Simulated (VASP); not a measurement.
# Ti2B3 (Pm-3m) in VASP: single point with PBE

Aim: the single point of Ti2B3 with PBE.

Everything below comes from runs of VASP 6.6.1. Logs are shortened: lines on timing, memory, paths and dates and some standing lists are left out, and cuts for length are marked.

## 1. The cell of the first run

It takes space group Pm-3m (No. 221, cubic). The conventional cell has a = 3.947 Å, b = 3.947 Å, c = 3.947 Å, α = 90.00°, β = 90.00°, γ = 90.00°. Ti (site symmetry m-3m) has 6 B at 1.97 Å within 2.6 Å. Ti (site symmetry m-3m) has 12 B at 2.79 Å and 8 Ti at 3.42 Å within 3.7 Å. Within 2.6 Å of B (site symmetry 4/mmm) lie 2 Ti at 1.97 Å.

The cell was generated, and may not be a known phase.

## 2. Single point, PBE, collinear spin

The input, INCAR:

```
SYSTEM = Ti2B3
  PREC = Accurate
  ENCUT = 500
  EDIFF = 1E-6
  ISMEAR = 0
  SIGMA = 0.1
  LREAL = .False.
  LASPH = .True.
  NELM = 200
  ALGO = Normal
  ISIF = 2
  LWAVE = .False.
  LCHARG = .True.
  ISPIN = 2
  MAGMOM = 1 1 0 0 0
  LORBIT = 11
  LMAXMIX = 4
  GGA = PE
  LELF = .True.
  LVHAR = .True.
  NBANDS = 28
  GGA_COMPAT = .False.
```

The input, KPOINTS:

```
Automatic mesh
0
Gamma
  4 4 4
  0 0 0
```

The input, POSCAR:

```
Ti2B3
1.0
    3.9468552646      0.0000000000      0.0000000000
    0.0000000000      3.9468552646      0.0000000000
    0.0000000000      0.0000000000      3.9468552646
Ti B
2 3
Direct
    0.0000000000      0.0000000000      0.0000000000
    0.5000000000      0.5000000000      0.5000000000
    0.5000000000      0.0000000000      0.0000000000
    0.0000000000      0.5000000000      0.0000000000
    0.0000000000      0.0000000000      0.5000000000
```

Potentials or basis: VASP PAW PBE potentials, release 64 (Ti_sv, B).

The run is started by

```
$ cat potpaw_PBE.64/Ti_sv/POTCAR potpaw_PBE.64/B/POTCAR > POTCAR
$ mpirun -np 1 vasp_std > vasp.out
```

OUTCAR:

```text
SYSTEM = Ti2B3
   PREC = Accurate
   ENCUT = 500
   EDIFF = 1E-6
   ISMEAR = 0
   LREAL = .False.
   LASPH = .True.
   NELM = 200
   ISIF = 2
   ISPIN = 2
   LORBIT = 11
   GGA = PE

 ion  position               nearest neighbor table
   1  0.000  0.000  0.000-   3 1.97   4 1.97   5 1.97   5 1.97   4 1.97   3 1.97
   2  0.500  0.500  0.500-
   3  0.500  0.000  0.000-   1 1.97   1 1.97
   4  0.000  0.500  0.000-   1 1.97   1 1.97
   5  0.000  0.000  0.500-   1 1.97   1 1.97

  LATTYP: Found a simple cubic cell.
 ALAT       =     3.9468552646

  Lattice vectors:

 A1 = (   3.9468552646,   0.0000000000,   0.0000000000)
 A2 = (   0.0000000000,   3.9468552646,   0.0000000000)
 A3 = (   0.0000000000,   0.0000000000,   3.9468552646)

Analysis of symmetry for initial positions (statically):
=====================================================================
 Subroutine PRICEL returns:
 Original cell was already a primitive cell.

 Routine SETGRP: Setting up the symmetry group for a
 simple cubic supercell.

 Subroutine GETGRP returns: Found 48 space group operations
 (whereof 48 operations were pure point group operations)
 out of a pool of 48 trial point group operations.

The static configuration has the point symmetry O_h .

Analysis of symmetry for dynamics (positions and initial velocities):
=====================================================================
 Subroutine PRICEL returns:
 Original cell was already a primitive cell.

 Routine SETGRP: Setting up the symmetry group for a
 simple cubic supercell.

 Subroutine GETGRP returns: Found 48 space group operations
 (whereof 48 operations were pure point group operations)
 out of a pool of 48 trial point group operations.

The dynamic configuration has the point symmetry O_h .

Analysis of structural, dynamic, and magnetic symmetry:
=====================================================================
 Subroutine PRICEL returns:
 Original cell was already a primitive cell.

 Routine SETGRP: Setting up the symmetry group for a
 simple cubic supercell.

 Subroutine GETGRP returns: Found 48 space group operations
 (whereof 48 operations were pure point group operations)
 out of a pool of 48 trial point group operations.

[... 117 lines left out ...]
   LHFCALC =     F    Hartree Fock is set to
   AEXX    =    0.0000 exact exchange contribution
   IVDW    =     0    specifies the selected vdW correction
   LEPSILON=     F    determine dielectric tensor
   LRPA    =     F    only Hartree local field effects (RPA)
 spin polarized calculation
 Gauss-broadening in eV      SIGMA  =   0.10
  energy-cutoff  :      500.00
  volume of cell :       61.48
 maximum number of plane-waves:      1596
 NGX is ok and might be reduce to    30

 number of electron      32.9999989 magnetization       0.0014474

 number of electron      32.9999989 magnetization      -0.0004949

 Free energy of the ion-electron system (eV)
  ---------------------------------------------------
  ext. energy  EPLUGINS =         0.00000000
  ---------------------------------------------------
  free energy    TOTEN  =       -31.06899207 eV

  energy without entropy =      -31.05643895  energy(sigma->0) =      -31.06271551

 E-fermi :   6.5310     XC(G=0): -11.2327

 val. band max:        6.4954176244   @ k =   0.0000   0.0000   0.0000
 cond. band min:       6.5652568263   @ k =   0.5000   0.2500   0.2500
 fundamental gap:      0.0698392019
 Fermi energy:         6.5309532613

 spin component 1

 k-point     1 :       0.0000    0.0000    0.0000
  band No.  band energies     occupation
      1     -51.6425      1.00000
      2     -48.4411      1.00000
      3     -27.8238      1.00000
      4     -27.8238      1.00000
      5     -27.8238      1.00000
      6     -24.9606      1.00000
[... 299 lines left out ...]
     27      12.1007      0.00000
     28      12.1007      0.00000
 Fermi energy:         6.5309532613

 spin component 2

 k-point     1 :       0.0000    0.0000    0.0000
  band No.  band energies     occupation
      1     -51.6426      1.00000
      2     -48.4411      1.00000
      3     -27.8239      1.00000
      4     -27.8239      1.00000
      5     -27.8239      1.00000
      6     -24.9606      1.00000
[... 299 lines left out ...]
     27      12.1007      0.00000
     28      12.1007      0.00000

------------------------ aborting loop because EDIFF is reached ----------------------------------------

  FORCE on cell =-STRESS in cart. coord.  units (eV):
  Direction    XX          YY          ZZ          XY          YZ          ZX
  --------------------------------------------------------------------------------------
  -------------------------------------------------------------------------------------
  Total       -0.0469720     -0.0469720     -0.0469720     -0.0000000      0.0000000     -0.0000000
  in kB       -1.2240408     -1.2240408     -1.2240408     -0.0000000      0.0000000     -0.0000000
  external PRESSURE =      -1.2240408 kB  Pullay stress =       0.0000000 kB

 VOLUME and BASIS-vectors are now :
 -----------------------------------------------------------------------------
  energy-cutoff  :      500.00
  volume of cell :       61.48
      direct lattice vectors                 reciprocal lattice vectors
     3.946855265  0.000000000  0.000000000     0.253366271  0.000000000  0.000000000
     0.000000000  3.946855265  0.000000000     0.000000000  0.253366271  0.000000000
     0.000000000  0.000000000  3.946855265     0.000000000  0.000000000  0.253366271

 POSITION                                       TOTAL-FORCE (eV/Angst)
 -----------------------------------------------------------------------------------
      0.00000      0.00000      0.00000         0.000000      0.000000      0.000000
      1.97343      1.97343      1.97343         0.000000      0.000000      0.000000
      1.97343      0.00000      0.00000         0.000000      0.000000      0.000000
      0.00000      1.97343      0.00000         0.000000      0.000000      0.000000
      0.00000      0.00000      1.97343         0.000000      0.000000      0.000000
 -----------------------------------------------------------------------------------
    total drift:                                0.000000      0.000000      0.000000

  FREE ENERGIE OF THE ION-ELECTRON SYSTEM (eV)
  ---------------------------------------------------
  free  energy   TOTEN  =       -31.0689920714 eV

  energy  without entropy=      -31.0564389511  energy(sigma->0) =      -31.06271551

 total charge

# of ion       s       p       d       tot
------------------------------------------
    1        2.311   6.270   2.630  11.211
    2        2.108   6.058   1.718   9.884
    3        0.777   0.939   0.000   1.715
    4        0.777   0.939   0.000   1.715
    5        0.777   0.939   0.000   1.715
--------------------------------------------------
tot          6.750  15.143   4.348  26.241

 magnetization (x)

# of ion       s       p       d       tot
------------------------------------------
    1       -0.000  -0.000  -0.000  -0.000
    2        0.000   0.000  -0.000  -0.000
    3       -0.000  -0.000   0.000  -0.000
    4       -0.000  -0.000   0.000  -0.000
    5       -0.000  -0.000   0.000  -0.000
--------------------------------------------------
tot         -0.000  -0.000  -0.000  -0.000
```

OSZICAR:

```text
N       E                     dE             d eps       ncg     rms          rms(c)
DAV:   1     0.343804970301E+03    0.34380E+03   -0.14999E+04  1120   0.125E+03
DAV:   2    -0.427966878391E+01   -0.34808E+03   -0.33279E+03  1132   0.392E+02
DAV:   3    -0.374513671206E+02   -0.33172E+02   -0.32097E+02  1796   0.110E+02
DAV:   4    -0.396271178966E+02   -0.21758E+01   -0.21620E+01  1504   0.243E+01
DAV:   5    -0.397220712264E+02   -0.94953E-01   -0.94926E-01  1612   0.377E+00    0.286E+01
DAV:   6    -0.330703000476E+02    0.66518E+01   -0.25544E+01  1420   0.350E+01    0.175E+01
DAV:   7    -0.333293272850E+02   -0.25903E+00   -0.24449E+01  1328   0.392E+01    0.112E+01
DAV:   8    -0.314167697790E+02    0.19126E+01   -0.25531E+00  1380   0.139E+01    0.714E+00
DAV:   9    -0.311355551838E+02    0.28121E+00   -0.12858E+00  1496   0.792E+00    0.269E+00
DAV:  10    -0.310620397326E+02    0.73515E-01   -0.19495E-01  1340   0.362E+00    0.683E-01
DAV:  11    -0.310681827221E+02   -0.61430E-02   -0.18774E-02  1416   0.961E-01    0.363E-01
DAV:  12    -0.310688846521E+02   -0.70193E-03   -0.17524E-03  1476   0.301E-01    0.192E-01
DAV:  13    -0.310691043616E+02   -0.21971E-03   -0.43457E-04  1396   0.164E-01    0.142E-01
DAV:  14    -0.310689999737E+02    0.10439E-03   -0.23763E-04  1264   0.133E-01    0.372E-02
DAV:  15    -0.310689918843E+02    0.80894E-05   -0.22937E-05  1548   0.332E-02    0.116E-02
DAV:  16    -0.310689920714E+02   -0.18709E-06   -0.13620E-06   976   0.818E-03
   1 F= -.31068992E+02 E0= -.31062716E+02  d E =-.125531E-01  mag=     0.0000
```

stdout:

```text
POSCAR found type information on POSCAR TiB
 POSCAR found :  2 types and       5 ions
 scaLAPACK will be used
 LDA part: xc-table for (Slater+PW92), standard interpolation
 POSCAR, INCAR and KPOINTS ok, starting setup
 FFT: planning ... GRIDC
 FFT: planning ... GRID_SOFT
 FFT: planning ... GRID
 WAVECAR not read
 entering main loop
```

Run time: 60 s. Hardware: 1 thread of Intel Xeon 8481C, shared host; peak memory 0.19 GiB.

What came out:

- Free energy: -31.0690 eV
- Pressure: -0.1 GPa
- Net moment: 0.00 μB per cell
- Valence electrons inside the program's atomic spheres: Ti 11.21, 9.88; B 1.72

Levels at points of the mesh, in eV from the Fermi level:
Spin up:
| k point | band 14 | band 15 | band 16 | band 17 | band 18 | band 19 | band 20 | band 21 |
| --- | --- | --- | --- | --- | --- | --- | --- | --- |
| (0.00, 0.00, 0.00) | -1.71 | -0.04 | -0.04 | -0.04 | 0.37 | 0.37 | 2.37 | 2.37 |
| (0.50, 0.00, 0.00) | -1.91 | -1.76 | -1.43 | -1.43 | 0.35 | 0.43 | 1.89 | 2.20 |
| (0.50, 0.50, 0.00) | -2.31 | -2.16 | -1.70 | 0.63 | 0.70 | 1.36 | 1.67 | 1.67 |
| (0.50, 0.50, 0.50) | -4.27 | -3.08 | -1.65 | -1.65 | 0.82 | 0.82 | 1.68 | 1.68 |
Spin down:
| k point | band 15 | band 16 | band 17 | band 18 | band 19 | band 20 |
| --- | --- | --- | --- | --- | --- | --- |
| (0.00, 0.00, 0.00) | -0.04 | -0.04 | -0.04 | 0.37 | 0.37 | 2.37 |
| (0.50, 0.00, 0.00) | -1.76 | -1.43 | -1.43 | 0.35 | 0.43 | 1.89 |
| (0.50, 0.50, 0.00) | -2.16 | -1.70 | 0.63 | 0.70 | 1.36 | 1.67 |
| (0.50, 0.50, 0.50) | -3.08 | -1.65 | -1.65 | 0.82 | 0.82 | 1.68 |

Caveat: the k points lie up to 0.40 Å⁻¹ apart.
